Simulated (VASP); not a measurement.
CaO:

```
Ca O
1.0
     0.00000    2.39755    2.39755
     2.39755    0.00000    2.39755
     2.39755    2.39755    0.00000
Ca O
1 1
Direct
  0.00000 0.00000 0.00000
  0.50000 0.50000 0.50000
```

Base run:

```yaml
Program: VASP 6.6.1
Functional: PBE
Potentials_or_basis: VASP PAW PBE potentials, release 64 (Ca_sv, O)
Cutoff: 520 eV
k_mesh: 8 × 8 × 8
Occupations: gaussian, width 0.01 eV
Spin: no spin polarisation
```

Its results: band gap on the k mesh 3.63 eV (least direct gap 4.01 eV); electronic dielectric tensor (diagonal) 3.79.

Q: The run is repeated on the same cell with these changes: functional from PBE to r2SCAN. What comes out?

A: Band gap on the k mesh 4.19 eV (least direct gap 4.56 eV); electronic dielectric tensor (diagonal) 3.50.

A k mesh can miss the band edges.

Timing: one of the runs behind this, made with VASP (2 atoms in its input), took 2.7 min of wall time on one MPI rank of AMD EPYC 9R45 (Zen 5). Command: `mpirun -np 1 vasp_std > vasp.out`. The host was shared, so the time is rough.
